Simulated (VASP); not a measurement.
# Si4Ru (Fmmm) in VASP: single point with PBE

Aim: the single point of Si4Ru with PBE.

Everything below comes from runs of VASP 6.6.1. Logs are shortened: lines on timing, memory, paths and dates and some standing lists are left out, and cuts for length are marked.

## 1. The cell of the first run

Symmetry: Fmmm, No. 69, orthorhombic system. The conventional cell has a = 5.385 Å, b = 5.452 Å, c = 10.685 Å, α = 90.00°, β = 90.00°, γ = 90.00°. Si (site symmetry 2) has 6 Si at 2.35 to 2.99 Å and 2 Ru at 2.43 Å within 3.1 Å. Ru (site symmetry mmm) has 8 Si at 2.43 Å within 3.2 Å.

## 2. Single point, PBE

The input, INCAR:

```
PREC = Accurate
ENCUT = 500
EDIFF = 1E-6
ISMEAR = 0
SIGMA = 0.1
LREAL = F
LASPH = T
NELM = 120
ALGO = Normal
ISIF = 2
LWAVE = F
LCHARG = F
GGA = PE
NBANDS = 23
GGA_COMPAT = F
```

The input, KPOINTS:

```
regular mesh
0
Gamma
  6 6 6
```

The input, POSCAR:

```
Si4Ru
1.0
    0.0000000000      2.7261440098      5.3422745013
    2.6925602801      0.0000000000      5.3422745013
    2.6925602801      2.7261440098      0.0000000000
Si Ru
4 1
Direct
    0.3601496741      0.3601496741      0.1398503259
    0.1398503259      0.1398503259      0.3601496741
    0.6398503259      0.6398503259      0.8601496741
    0.8601496741      0.8601496741      0.6398503259
    0.0000000000      0.0000000000      0.0000000000
```

Potentials or basis: VASP PAW PBE potentials, release 64 (Si, Ru_pv).

On the command line:

```sh
$ cat potpaw_PBE.64/Si/POTCAR potpaw_PBE.64/Ru_pv/POTCAR > POTCAR
$ mpirun -np 1 vasp_std > vasp.out
```

OUTCAR:

```text
PREC = Accurate
   ENCUT = 500
   EDIFF = 1E-6
   ISMEAR = 0
   LREAL = F
   LASPH = T
   NELM = 120
   ISIF = 2
   GGA = PE

 ion  position               nearest neighbor table
   1  0.360  0.360  0.140-   2 2.35   5 2.43   5 2.43   4 2.69   4 2.69   4 2.73   4 2.73   3 2.99

   2  0.140  0.140  0.360-   1 2.35   5 2.43   5 2.43   3 2.69   3 2.69   3 2.73   3 2.73   4 2.99

   3  0.640  0.640  0.860-   4 2.35   5 2.43   5 2.43   2 2.69   2 2.69   2 2.73   2 2.73   1 2.99

   4  0.860  0.860  0.640-   3 2.35   5 2.43   5 2.43   1 2.69   1 2.69   1 2.73   1 2.73   2 2.99

   5  0.000  0.000  0.000-   4 2.43   2 2.43   4 2.43   2 2.43   3 2.43   3 2.43   1 2.43   1 2.43

  LATTYP: Found a face centered orthorhombic cell.
 ALAT       =     5.3851205602
 B/A-ratio  =     1.0124727866
 C/A-ratio  =     1.9840872425

  Lattice vectors:

 A1 = (   0.0000000000,   2.7261440098,   5.3422745013)
 A2 = (   2.6925602801,   0.0000000000,   5.3422745013)
 A3 = (   2.6925602801,   2.7261440098,   0.0000000000)

Analysis of symmetry for initial positions (statically):
=====================================================================
 Subroutine PRICEL returns:
 Original cell was already a primitive cell.

 Routine SETGRP: Setting up the symmetry group for a
 face centered orthorhombic supercell.

 Subroutine GETGRP returns: Found  8 space group operations
 (whereof  8 operations were pure point group operations)
 out of a pool of  8 trial point group operations.

The static configuration has the point symmetry D_2h.

Analysis of symmetry for dynamics (positions and initial velocities):
=====================================================================
 Subroutine PRICEL returns:
 Original cell was already a primitive cell.

 Routine SETGRP: Setting up the symmetry group for a
 face centered orthorhombic supercell.

 Subroutine GETGRP returns: Found  8 space group operations
 (whereof  8 operations were pure point group operations)
 out of a pool of  8 trial point group operations.

The dynamic configuration has the point symmetry D_2h.

 Subroutine INISYM returns: Found  8 space group operations
 (whereof  8 operations are pure point group operations),
 and found     1 'primitive' translations

----------------------------------------------------------------------------------------

                                     Primitive cell

  volume of cell :      78.4279

  direct lattice vectors                    reciprocal lattice vectors
     0.000000000  2.726144010  5.342274501    -0.185696864  0.183409240  0.093593094
     2.692560280  0.000000000  5.342274501     0.185696864 -0.183409240  0.093593094
     2.692560280  2.726144010  0.000000000     0.185696864  0.183409240 -0.093593094

  length of vectors
     5.997646039  5.982455826  3.831676138     0.277275931  0.277275931  0.277275931

  position of ions in fractional coordinates (direct lattice)
     0.360149674  0.360149674  0.139850326
     0.139850326  0.139850326  0.360149674
     0.639850326  0.639850326  0.860149674
     0.860149674  0.860149674  0.639850326
     0.000000000  0.000000000  0.000000000

  ion indices of the primitive-cell ions
   primitive index   ion index
                 1           1
                 2           2
                 3           3
                 4           4
                 5           5

----------------------------------------------------------------------------------------

 KPOINTS: regular mesh

Automatic generation of k-mesh.
 Grid dimensions read from file:
 generate k-points for:    6    6    6

 Generating k-lattice:

  Cartesian coordinates                     Fractional coordinates (reciprocal lattice)
    -0.030949477  0.030568207  0.015598849     0.166666667  0.000000000  0.000000000
     0.030949477 -0.030568207  0.015598849     0.000000000  0.166666667  0.000000000
     0.030949477  0.030568207 -0.015598849     0.000000000  0.000000000  0.166666667

  Length of vectors
     0.046212655  0.046212655  0.046212655

  Shift w.r.t. Gamma in fractional coordinates (k-lattice)
     0.000000000  0.000000000  0.000000000

 Subroutine IBZKPT returns following result:
 ===========================================

 Found     46 irreducible k-points:

 Following reciprocal coordinates:
            Coordinates               Weight
  0.000000  0.000000  0.000000      1.000000
  0.166667 -0.000000  0.000000      8.000000
  0.333333 -0.000000 -0.000000      8.000000
  0.500000 -0.000000 -0.000000      4.000000
  0.166667  0.166667  0.000000      2.000000
  0.333333  0.166667 -0.000000      8.000000
[... 16 lines left out ...]
 -0.166667  0.166667  0.166667      8.000000
  0.500000  0.333333  0.166667      4.000000
 [... further k-points ...]
   k-points           NKPTS =     46   k-points in BZ     NKDIM =     46   number of bands    NBANDS=     23
   number of dos      NEDOS =    301   number of ions     NIONS =      5
   total plane-waves  NPLWV =  64512
   dimension x,y,z NGX =    48 NGY =   48 NGZ =   28
   dimension x,y,z NGXF=    96 NGYF=   96 NGZF=   56
   ions per type =               4   1
   NGX,Y,Z   is equivalent  to a cutoff of  13.30, 13.34, 12.15 a.u.
   NGXF,Y,Z  is equivalent  to a cutoff of  26.61, 26.68, 24.30 a.u.
 SYSTEM =  unknown system
   PREC   = accura    normal or accurate (medium, high low for compatibility)
   ISTART =      0    job   : 0-new  1-cont  2-samecut
   ICHARG =      2    charge: 1-file 2-atom 10-const
   ISPIN  =      1    spin polarized calculation?
   LNONCOLLINEAR =      F non collinear calculations
   LSORBIT =      F    spin-orbit coupling
   LASPH  =      T    aspherical Exc in radial PAW
   ENCUT  =  500.0 eV  36.75 Ry    6.06 a.u.  10.94 10.91  6.99*2*pi/ulx,y,z
   NELM   =    120;   NELMIN=  2; NELMDL= -5     # of ELM steps
   EDIFF  = 0.1E-05   stopping-criterion for ELM
   LREAL  =      F    real-space projection
   EDIFFG = 0.1E-04   stopping-criterion for IOM
   NSW    =      0    number of steps for IOM
   IBRION =     -1    ionic relax: 0-MD 1-quasi-New 2-CG
   NFREE  =      0    steps in history (QN), initial steepest desc. (CG)
   ISIF   =      2    stress and relaxation
   ISYM   =      2    0-nonsym 1-usesym 2-fastsym
   POTIM  = 0.5000    time-step for ionic-motion
   TEBEG  =    0.0;   TEEND  =   0.0 temperature during run
   PSTRESS=    0.0 pullay stress
   NELECT =      30.0000    total number of electrons
   NUPDOWN=      -1.0000    fix difference up-down
   EMIN   =  10.00;   EMAX   =-10.00  energy-range for DOS
   EFERMI =   0.00;   METHOD = LEGACY
   ISMEAR =     0;   SIGMA  =   0.10  broadening in eV -4-tet -1-fermi 0-gaus
   EFERMI_NEDOS =   21; number of points for ismear=-14 and -15
   IALGO  =     38    algorithm
   IMIX   =      4    mixing-type and parameters
     AMIX     =   0.40;   BMIX     =  1.00
     AMIX_MAG =   1.60;   BMIX_MAG =  1.00
  volume/ion in A,a.u.               =      15.69       105.85
  Fermi-wavevector in a.u.,A,eV,Ry     =   1.188389  2.245729 19.215062  1.412267
  Thomas-Fermi vector in A             =   2.324519
   LORBIT       =      0    0 simple, 1 ext, 2 COOP (PROOUT), +10 PAW based schemes
   GGA     = PE    functional components
   LHFCALC =     F    Hartree Fock is set to
   AEXX    =    0.0000 exact exchange contribution
   IVDW    =     0    specifies the selected vdW correction
   LEPSILON=     F    determine dielectric tensor
   LRPA    =     F    only Hartree local field effects (RPA)
 non-spin polarized calculation
 Gauss-broadening in eV      SIGMA  =   0.10
  energy-cutoff  :      500.00
  volume of cell :       78.43
 maximum number of plane-waves:      2004
 NGX is ok and might be reduce to    48

 number of electron      30.0000001 magnetization

 Free energy of the ion-electron system (eV)
  ---------------------------------------------------
  ext. energy  EPLUGINS =         0.00000000
  ---------------------------------------------------
  free energy    TOTEN  =       -31.58929792 eV

  energy without entropy =      -31.58195543  energy(sigma->0) =      -31.58562667

 E-fermi :   9.1367     XC(G=0): -11.1161

 val. band max:        9.1251377161   @ k =  -0.1667   0.5000   0.3333
 cond. band min:       9.1526709508   @ k =   0.0000   0.0000   0.0000
 fundamental gap:      0.0275332347
 Fermi energy:         9.1366778055

 k-point     1 :       0.0000    0.0000    0.0000
  band No.  band energies     occupation
      1     -33.6798      2.00000
      2     -33.5380      2.00000
      3     -33.5312      2.00000
      4      -3.6392      2.00000
      5       0.6690      2.00000
      6       2.4421      2.00000
[... 15 lines left out ...]
     22      14.6567      0.00000
     23      15.2030      0.00000

 k-point     2 :       0.1667   -0.0000    0.0000
  band No.  band energies     occupation
      1     -33.6794      2.00000
      2     -33.5404      2.00000
      3     -33.5324      2.00000
      4      -3.3312      2.00000
      5       0.5826      2.00000
      6       2.4412      2.00000
[... 15 lines left out ...]
     22      14.6783      0.00000
     23      15.3549      0.00000

 k-point     3 :       0.3333   -0.0000   -0.0000
  band No.  band energies     occupation
      1     -33.6786      2.00000
      2     -33.5471      2.00000
      3     -33.5330      2.00000
      4      -2.4390      2.00000
      5       0.5851      2.00000
      6       0.7820      2.00000
[... 15 lines left out ...]
     22      14.3708      0.00000
     23      15.3156      0.00000
[... 495 lines left out ...]
 k-point    23 :      -0.1667    0.1667    0.1667
  band No.  band energies     occupation
      1     -33.6781      2.00000
      2     -33.5472      2.00000
      3     -33.5364      2.00000
      4      -2.2515      2.00000
      5       0.7878      2.00000
      6       1.3472      2.00000
[... 15 lines left out ...]
     22      14.9158      0.00000
     23      15.9434      0.00000

 k-point    24 :       0.5000    0.3333    0.1667
  band No.  band energies     occupation
      1     -33.6790      2.00000
      2     -33.5417      2.00000
      3     -33.5347      2.00000
      4      -2.5936      2.00000
      5      -0.7216      2.00000
      6       1.8169      2.00000
[... 15 lines left out ...]
     22      13.5413      0.00000
     23      14.4480      0.00000

 [... further k-points ...]

------------------------ aborting loop because EDIFF is reached ----------------------------------------

  FORCE on cell =-STRESS in cart. coord.  units (eV):
  Direction    XX          YY          ZZ          XY          YZ          ZX
  --------------------------------------------------------------------------------------
  -------------------------------------------------------------------------------------
  Total        0.1951641     -0.2818532      0.3226064      0.0000000      0.0000000      0.0000000
  in kB        3.9869431     -5.7578863      6.5904199      0.0000000      0.0000000      0.0000000
  external PRESSURE =       1.6064922 kB  Pullay stress =       0.0000000 kB

 VOLUME and BASIS-vectors are now :
 -----------------------------------------------------------------------------
  energy-cutoff  :      500.00
  volume of cell :       78.43
      direct lattice vectors                 reciprocal lattice vectors
     0.000000000  2.726144010  5.342274501    -0.185696864  0.183409240  0.093593094
     2.692560280  0.000000000  5.342274501     0.185696864 -0.183409240  0.093593094
     2.692560280  2.726144010  0.000000000     0.185696864  0.183409240 -0.093593094

 POSITION                                       TOTAL-FORCE (eV/Angst)
 -----------------------------------------------------------------------------------
      1.34628      1.36307      3.84804         0.000000      0.000000      0.077791
      1.34628      1.36307      1.49424         0.000000      0.000000     -0.077791
      4.03884      4.08922      6.83651        -0.000000      0.000000     -0.077791
      4.03884      4.08922      9.19031        -0.000000      0.000000      0.077791
      0.00000      0.00000      0.00000         0.000000     -0.000000      0.000000
 -----------------------------------------------------------------------------------
    total drift:                               -0.000000     -0.000000     -0.000000

  FREE ENERGIE OF THE ION-ELECTRON SYSTEM (eV)
  ---------------------------------------------------
  free  energy   TOTEN  =       -31.5892979230 eV

  energy  without entropy=      -31.5819554262  energy(sigma->0) =      -31.58562667
```

Run time: 83 s. Hardware: 1 thread of Intel Xeon 8481C, shared host; peak memory 0.27 GiB.

Results:

```yaml
Free_energy: -31.5893 eV
Pressure: 0.2 GPa
Largest_force: 0.078 eV/Å
Band_gap_on_the_k_mesh: zero (bands 15 and 16 overlap by 1.88 eV)
```

Forces on the atoms (eV/Å):
```
Si   0.000  0.000  0.078
Si   0.000  0.000 -0.078
Si   0.000  0.000 -0.078
Si   0.000  0.000  0.078
Ru   0.000  0.000  0.000
```

Levels at points of the mesh, in eV from the Fermi level:
```
           k point  band 11  band 12  band 13  band 14  band 15  band 16  band 17  band 18  band 19  band 20
(0.00, 0.00, 0.00)    -2.22    -1.91    -1.73    -1.56     0.02     0.18     2.10     3.21     3.70     4.32
(0.50, 0.00, 0.00)    -2.97    -2.34    -1.80    -0.87    -0.02     0.34     1.32     1.40     2.97     3.31
(0.50, 0.50, 0.00)    -3.22    -3.04    -1.95    -1.89     0.16     0.83     2.76     3.01     4.11     4.54
(0.50, 0.00, 0.50)    -3.21    -3.15    -2.92    -2.24    -1.26    -1.07     1.14     3.01     3.36     4.71
(0.00, 0.50, 0.50)    -3.24    -3.07    -2.94    -2.24    -1.26    -1.11     1.28     2.84     3.43     4.58
```

The gap in the log of VASP goes by the Fermi energy; the results here count the filled bands.